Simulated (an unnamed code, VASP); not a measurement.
## BaTiO3 in VASP and in the unnamed code

The input INCAR:

```
SYSTEM = BaTiO3
PREC = Accurate ; ENCUT = 1340
EDIFF = 1E-6 ; ISMEAR = 0
SIGMA = 0.05 ; LREAL = .FALSE.
LASPH = .TRUE. ; NELM = 120
ALGO = Normal ; ISIF = 2
LWAVE = .FALSE. ; LCHARG = .TRUE.
GGA = PE ; LELF = .TRUE.
LVHAR = .TRUE. ; NBANDS = 28
GGA_COMPAT = .FALSE.
```

File KPOINTS:

```
Automatic mesh
0
G
  8 8 8
  0 0 0
```

File POSCAR:

```
BaTiO3
1.0
    4.3662794332      0.0000000000      0.0000000000
    0.0000000000      4.3662794332      0.0000000000
    0.0000000000      0.0000000000      3.4057398672
Ba Ti O
1 1 3
Direct
    0.0000000000      0.0000000000      0.0000000000
    0.5000000000      0.5000000000      0.5000000000
    0.5000000000      0.5000000000      0.0000000000
    0.5000000000      0.0000000000      0.5000000000
    0.0000000000      0.5000000000      0.5000000000
```

Input for the unnamed code:

```yaml
crystal:
  lattice:
    - [4.3662794332, 0.0, 0.0]
    - [0.0, 4.3662794332, 0.0]
    - [0.0, 0.0, 3.4057398672]
  atoms:
    - { symbol: Ba, position: [0.0, 0.0, 0.0] }
    - { symbol: Ti, position: [0.5, 0.5, 0.5] }
    - { symbol: O, position: [0.5, 0.5, 0.0] }
    - { symbol: O, position: [0.5, 0.0, 0.5] }
    - { symbol: O, position: [0.0, 0.5, 0.5] }
basis:
  ecutwfc: 420
kpoints:
  mp_grid: { grid: [8, 8, 8] }
hamiltonian:
  xc: pbe
scf:
  occupations: { method: gaussian, width: 0.05 }
output:
  forces: true
  stress: true
  eigenvalues: true
```

Alike in both runs: task single point; functional PBE; k mesh 8 × 8 × 8; occupations gaussian, width 0.05 eV; no spin polarisation.

|  | VASP | unnamed code |
| --- | --- | --- |
| version | VASP 6.6.1 | unnamed code |
| potentials or method | VASP PAW PBE potentials, release 64 (Ba_sv, Ti_sv, O_h) | scalar-relativistic, plane waves, PAW |
| plane-wave cutoff (eV) | 1340 | 420 |
| valence electrons in the cell | 40 | 40 |

The unnamed code gave:

| Item | Value |
| --- | --- |
| gap on the k mesh at the Fermi level (eV) | 1.33 |
| least direct gap on the mesh (eV) | 1.33 |
| pressure (GPa) | 15.4 |
| traceless stress, the component that is largest in VASP (GPa) | 50.97 |

Which values does VASP return?

gap on the k mesh at the Fermi level (eV): 1.28; least direct gap on the mesh (eV): 1.28; pressure (GPa): 16.9; traceless stress, the component that is largest in VASP (GPa): 51.25.

With one functional, cell and mesh, what is left measures potentials, basis and numerics.

Neither program's run includes spin-orbit coupling.

Time and hardware:

|  | VASP | unnamed code |
| --- | --- | --- |
| wall time | not given | 7.7 s |
| run on | 1 core | 1 thread |
| processor | Intel Xeon 6975P-C (Granite Rapids) | AMD EPYC 7R43 (Zen 3) |
| launch command | `mpirun -np 1 vasp_std > vasp.out` | `dft run input.yaml --threads 1 --pin off --max-ram 2560MiB --backend cpu --events-out ev --progress --plain --runs-dir out` |

Each time is that of a single run on a shared host, so it is rough. A time includes anything else that the run computed. The unnamed code was a development build. These times show the scale of the cost.
